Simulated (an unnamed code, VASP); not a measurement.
**Two plane-wave programs on CsTl**

```
Cs Tl
1.0
     4.18692    0.00000    0.00000
     0.00000    4.18692    0.00000
     0.00000    0.00000    4.18692
Cs Tl
1 1
Direct
  0.00000 0.00000 0.00000
  0.50000 0.50000 0.50000
```

Alike in both runs: task single point; functional r2SCAN; k mesh 4 × 4 × 4; no spin polarisation.

```csv
,VASP,unnamed code
version,VASP 6.6.1,unnamed code
potentials or method,"VASP PAW PBE potentials, release 64 (Cs_sv, Tl_d), cutoff 550 eV",PAW plane waves
occupations,"fermi-dirac, width 0.1 eV",fermi-dirac
valence electrons in the cell,22,22
```

|  | VASP | unnamed code | unnamed code less VASP |
| --- | --- | --- | --- |
| gap on the k mesh at the Fermi level (eV) | none | none | - |
| pressure (GPa) | 4.6 | 4.5 | -0.08 |

VASP's potentials were made for PBE, not for r2SCAN. A gap of «none» marks a metal or a gap that the smearing closes.

The k mesh is coarse, so the values compare programs but aren't converged. Neither program's run includes spin-orbit coupling.
